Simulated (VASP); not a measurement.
# SiC5 (P6/mmm) in VASP: single point with PBE

Aim: the single point of SiC5 with PBE.

Program: VASP 6.6.1. These are calculated values, not measurements. Logs are shortened: lines on timing, memory, paths and dates and some standing lists are left out, and cuts for length are marked.

## Step 1: The cell of the first run

Symmetry: P6/mmm, No. 191, hexagonal system. Conventional cell: a = 2.440 Å, b = 2.440 Å, c = 16.839 Å, α = 90.00°, β = 90.00°, γ = 120.00°. Within 3.2 Å of Si (site symmetry 6/mmm) lie 6 Si at 2.44 Å. C (site symmetry 6/mmm) has 6 C at 2.44 Å within 3.2 Å. Within 1.9 Å of C (site symmetry 3m) lie 3 C at 1.41 Å.

## Step 2: Single point, PBE

Input file INCAR:

```
PREC = Accurate ; ENCUT = 600
EDIFF = 1E-6 ; ISMEAR = 0
SIGMA = 0.01 ; LREAL = F
LASPH = T ; NELM = 120
ALGO = Normal ; ISIF = 2
LWAVE = F ; LCHARG = F
GGA = PE ; NBANDS = 21
GGA_COMPAT = F
```

Input file KPOINTS:

```
Automatic mesh
0
Gamma
  18 18 4
```

Input file POSCAR:

```
SiC5
1.0
    2.4395025953      0.0000000000      0.0000000000
   -1.2197512976      2.1126712202      0.0000000000
    0.0000000000      0.0000000000     16.8385504802
Si C
1 5
Direct
    0.0000000000      0.0000000000      0.5000000000
    0.0000000000      0.0000000000      0.0000000000
    0.3333333333      0.6666666667      0.7581623312
    0.6666666667      0.3333333333      0.7581623312
    0.3333333333      0.6666666667      0.2418376688
    0.6666666667      0.3333333333      0.2418376688
```

Potentials or basis: VASP PAW PBE potentials, release 64 (Si, C).

Launch:

```
$ cat potpaw_PBE.64/Si/POTCAR potpaw_PBE.64/C/POTCAR > POTCAR
$ mpirun -np 1 vasp_std > vasp.out
```

OUTCAR:

```text
PREC = Accurate
   ENCUT = 600
   EDIFF = 1E-6
   ISMEAR = 0
   LREAL = F
   LASPH = T
   NELM = 120
   ISIF = 2
   GGA = PE

 ion  position               nearest neighbor table
   1  0.000  0.000  0.500-
   2  0.000  0.000  0.000-
   3  0.333  0.667  0.758-   4 1.41   4 1.41   4 1.41
   4  0.667  0.333  0.758-   3 1.41   3 1.41   3 1.41
   5  0.333  0.667  0.242-   6 1.41   6 1.41   6 1.41
   6  0.667  0.333  0.242-   5 1.41   5 1.41   5 1.41

  LATTYP: Found a hexagonal cell.
 ALAT       =     2.4395025953
 C/A-ratio  =     6.9024523740

  Lattice vectors:

 A1 = (   2.4395025953,   0.0000000000,   0.0000000000)
 A2 = (  -1.2197512976,   2.1126712202,   0.0000000000)
 A3 = (   0.0000000000,   0.0000000000,  16.8385504802)

Analysis of symmetry for initial positions (statically):
=====================================================================
 Subroutine PRICEL returns:
 Original cell was already a primitive cell.

 Routine SETGRP: Setting up the symmetry group for a
 hexagonal supercell.

 Subroutine GETGRP returns: Found 24 space group operations
 (whereof 24 operations were pure point group operations)
 out of a pool of 24 trial point group operations.

The static configuration has the point symmetry D_6h.

Analysis of symmetry for dynamics (positions and initial velocities):
=====================================================================
 Subroutine PRICEL returns:
 Original cell was already a primitive cell.

 Routine SETGRP: Setting up the symmetry group for a
 hexagonal supercell.

 Subroutine GETGRP returns: Found 24 space group operations
 (whereof 24 operations were pure point group operations)
 out of a pool of 24 trial point group operations.

The dynamic configuration has the point symmetry D_6h.

 Subroutine INISYM returns: Found 24 space group operations
 (whereof 24 operations are pure point group operations),
 and found     1 'primitive' translations

----------------------------------------------------------------------------------------

                                     Primitive cell

  volume of cell :      86.7836

  direct lattice vectors                    reciprocal lattice vectors
     2.439502595  0.000000000  0.000000000     0.409919629  0.236667208  0.000000000
    -1.219751298  2.112671220  0.000000000     0.000000000  0.473334417  0.000000000
     0.000000000  0.000000000 16.838550480     0.000000000  0.000000000  0.059387535

  length of vectors
     2.439502595  2.439502595 16.838550480     0.473334417  0.473334417  0.059387535

  position of ions in fractional coordinates (direct lattice)
     0.000000000  0.000000000  0.500000000
     0.000000000  0.000000000  0.000000000
     0.333333333  0.666666667  0.758162331
     0.666666667  0.333333333  0.758162331
     0.333333333  0.666666667  0.241837669
     0.666666667  0.333333333  0.241837669

  ion indices of the primitive-cell ions
   primitive index   ion index
                 1           1
                 2           2
                 3           3
                 4           4
                 5           5
                 6           6

----------------------------------------------------------------------------------------

 KPOINTS: Automatic mesh

Automatic generation of k-mesh.
 Grid dimensions read from file:
 generate k-points for:   18   18    4

 Generating k-lattice:

  Cartesian coordinates                     Fractional coordinates (reciprocal lattice)
     0.022773313  0.013148178  0.000000000     0.055555556 -0.000000000  0.000000000
     0.000000000  0.026296356  0.000000000     0.000000000  0.055555556  0.000000000
     0.000000000  0.000000000  0.014846884     0.000000000  0.000000000  0.250000000

  Length of vectors
     0.026296356  0.026296356  0.014846884

  Shift w.r.t. Gamma in fractional coordinates (k-lattice)
     0.000000000  0.000000000  0.000000000

 Subroutine IBZKPT returns following result:
 ===========================================

 Found    111 irreducible k-points:

 Following reciprocal coordinates:
            Coordinates               Weight
  0.000000  0.000000  0.000000      1.000000
  0.055556  0.000000  0.000000      6.000000
  0.111111  0.000000  0.000000      6.000000
  0.166667  0.000000  0.000000      6.000000
  0.222222  0.000000  0.000000      6.000000
  0.277778  0.000000  0.000000      6.000000
[... 16 lines left out ...]
  0.333333  0.111111  0.000000     12.000000
  0.388889  0.111111  0.000000     12.000000
 [... further k-points ...]
   k-points           NKPTS =    111   k-points in BZ     NKDIM =    111   number of bands    NBANDS=     21
   number of dos      NEDOS =    301   number of ions     NIONS =      6
   total plane-waves  NPLWV =  56000
   dimension x,y,z NGX =    20 NGY =   20 NGZ =  140
   dimension x,y,z NGXF=    40 NGYF=   40 NGZF=  280
   ions per type =               1   5
   NGX,Y,Z   is equivalent  to a cutoff of  13.63, 13.63, 13.82 a.u.
   NGXF,Y,Z  is equivalent  to a cutoff of  27.26, 27.26, 27.64 a.u.
 SYSTEM =  unknown system
   PREC   = accura    normal or accurate (medium, high low for compatibility)
   ISTART =      0    job   : 0-new  1-cont  2-samecut
   ICHARG =      2    charge: 1-file 2-atom 10-const
   ISPIN  =      1    spin polarized calculation?
   LNONCOLLINEAR =      F non collinear calculations
   LSORBIT =      F    spin-orbit coupling
   LASPH  =      T    aspherical Exc in radial PAW
   ENCUT  =  600.0 eV  44.10 Ry    6.64 a.u.   4.87  4.87 33.63*2*pi/ulx,y,z
   NELM   =    120;   NELMIN=  2; NELMDL= -5     # of ELM steps
   EDIFF  = 0.1E-05   stopping-criterion for ELM
   LREAL  =      F    real-space projection
   EDIFFG = 0.1E-04   stopping-criterion for IOM
   NSW    =      0    number of steps for IOM
   IBRION =     -1    ionic relax: 0-MD 1-quasi-New 2-CG
   NFREE  =      0    steps in history (QN), initial steepest desc. (CG)
   ISIF   =      2    stress and relaxation
   ISYM   =      2    0-nonsym 1-usesym 2-fastsym
   POTIM  = 0.5000    time-step for ionic-motion
   TEBEG  =    0.0;   TEEND  =   0.0 temperature during run
   PSTRESS=    0.0 pullay stress
   NELECT =      24.0000    total number of electrons
   NUPDOWN=      -1.0000    fix difference up-down
   EMIN   =  10.00;   EMAX   =-10.00  energy-range for DOS
   EFERMI =   0.00;   METHOD = LEGACY
   ISMEAR =     0;   SIGMA  =   0.01  broadening in eV -4-tet -1-fermi 0-gaus
   EFERMI_NEDOS =   21; number of points for ismear=-14 and -15
   IALGO  =     38    algorithm
   IMIX   =      4    mixing-type and parameters
     AMIX     =   0.40;   BMIX     =  1.00
     AMIX_MAG =   1.60;   BMIX_MAG =  1.00
  volume/ion in A,a.u.               =      14.46        97.61
  Fermi-wavevector in a.u.,A,eV,Ry     =   1.066594  2.015571 15.478307  1.137623
  Thomas-Fermi vector in A             =   2.202184
   LORBIT       =      0    0 simple, 1 ext, 2 COOP (PROOUT), +10 PAW based schemes
   GGA     = PE    functional components
   LHFCALC =     F    Hartree Fock is set to
   AEXX    =    0.0000 exact exchange contribution
   IVDW    =     0    specifies the selected vdW correction
   LEPSILON=     F    determine dielectric tensor
   LRPA    =     F    only Hartree local field effects (RPA)
 non-spin polarized calculation
 Gauss-broadening in eV      SIGMA  =   0.01
  energy-cutoff  :      600.00
  volume of cell :       86.78
 maximum number of plane-waves:      2946
 NGX is ok and might be reduce to    20

 number of electron      23.9999999 magnetization

 Free energy of the ion-electron system (eV)
  ---------------------------------------------------
  ext. energy  EPLUGINS =         0.00000000
  ---------------------------------------------------
  free energy    TOTEN  =       -45.00575080 eV

  energy without entropy =      -45.00552861  energy(sigma->0) =      -45.00563971

 E-fermi :   2.1497     XC(G=0):  -8.5072

 val. band max:        2.1464960049   @ k =   0.2778   0.2778   0.0000
 cond. band min:       2.1560407724   @ k =   0.3333   0.0556   0.0000
 fundamental gap:      0.0095447675
 Fermi energy:         2.1497270234

 k-point     1 :       0.0000    0.0000    0.0000
  band No.  band energies     occupation
      1     -16.9913      2.00000
      2     -16.9913      2.00000
      3     -10.8571      2.00000
      4      -9.6449      2.00000
      5      -5.0550      2.00000
      6      -5.0273      2.00000
[... 13 lines left out ...]
     20      11.3081      0.00000
     21      11.3081      0.00000

 k-point     2 :       0.0556    0.0000    0.0000
  band No.  band energies     occupation
      1     -16.9170      2.00000
      2     -16.9170      2.00000
      3     -10.7573      2.00000
      4      -9.5649      2.00000
      5      -4.9654      2.00000
      6      -4.9379      2.00000
[... 13 lines left out ...]
     20      11.3518      0.00000
     21      11.6335      0.00000

 k-point     3 :       0.1111    0.0000    0.0000
  band No.  band energies     occupation
      1     -16.6944      2.00000
      2     -16.6944      2.00000
      3     -10.4581      2.00000
      4      -9.3257      2.00000
      5      -4.6976      2.00000
      6      -4.6708      2.00000
[... 13 lines left out ...]
     20      11.4104      0.00000
     21      12.3707      0.00000
[... 457 lines left out ...]
 k-point    23 :       0.3333    0.1111    0.0000
  band No.  band energies     occupation
      1     -13.2248      2.00000
      2     -13.2248      2.00000
      3      -8.2501      2.00000
      4      -8.2501      2.00000
      5      -5.7874      2.00000
      6      -5.7772      2.00000
[... 13 lines left out ...]
     20      10.5951      0.00000
     21      11.8048      0.00000

 k-point    24 :       0.3889    0.1111    0.0000
  band No.  band energies     occupation
      1     -12.2071      2.00000
      2     -12.2070      2.00000
      3      -9.5722      2.00000
      4      -9.5722      2.00000
      5      -4.9568      2.00000
      6      -4.5609      2.00000
[... 13 lines left out ...]
     20      11.7481      0.00000
     21      11.7641      0.00000

 [... further k-points ...]
[... 5 lines left out ...]
  --------------------------------------------------------------------------------------
  -------------------------------------------------------------------------------------
  Total        0.0170246      0.0170246     -0.0681818      0.0000000      0.0000000      0.0000000
  in kB        0.3143032      0.3143032     -1.2587541      0.0000000      0.0000000      0.0000000
  external PRESSURE =      -0.2100492 kB  Pullay stress =       0.0000000 kB

 VOLUME and BASIS-vectors are now :
 -----------------------------------------------------------------------------
  energy-cutoff  :      600.00
  volume of cell :       86.78
      direct lattice vectors                 reciprocal lattice vectors
     2.439502595  0.000000000  0.000000000     0.409919629  0.236667208  0.000000000
    -1.219751298  2.112671220  0.000000000     0.000000000  0.473334417  0.000000000
     0.000000000  0.000000000 16.838550480     0.000000000  0.000000000  0.059387535

 POSITION                                       TOTAL-FORCE (eV/Angst)
 -----------------------------------------------------------------------------------
      0.00000      0.00000      8.41928         0.000000     -0.000000     -0.000000
      0.00000      0.00000      0.00000         0.000000     -0.000000     -0.000000
     -0.00000      1.40845     12.76635        -0.000000      0.000000      0.000390
      1.21975      0.70422     12.76635         0.000000     -0.000000      0.000390
     -0.00000      1.40845      4.07220        -0.000000      0.000000     -0.000390
      1.21975      0.70422      4.07220         0.000000     -0.000000     -0.000390
 -----------------------------------------------------------------------------------
    total drift:                               -0.000000     -0.000000     -0.000000

  FREE ENERGIE OF THE ION-ELECTRON SYSTEM (eV)
  ---------------------------------------------------
  free  energy   TOTEN  =       -45.0057508012 eV

  energy  without entropy=      -45.0055286099  energy(sigma->0) =      -45.00563971
```

Run time: 5.3 min. Hardware: 1 thread of Intel Xeon (Emerald Rapids), shared host; peak memory 0.35 GiB.

What came out:

```
Free energy            : -45.0058 eV
Pressure               : 0.0 GPa
Band gap on the k mesh : zero (bands 12 and 13 overlap by 0.76 eV)
```

Caveat: semilocal functionals underestimate gaps, and a narrow one can read as zero.
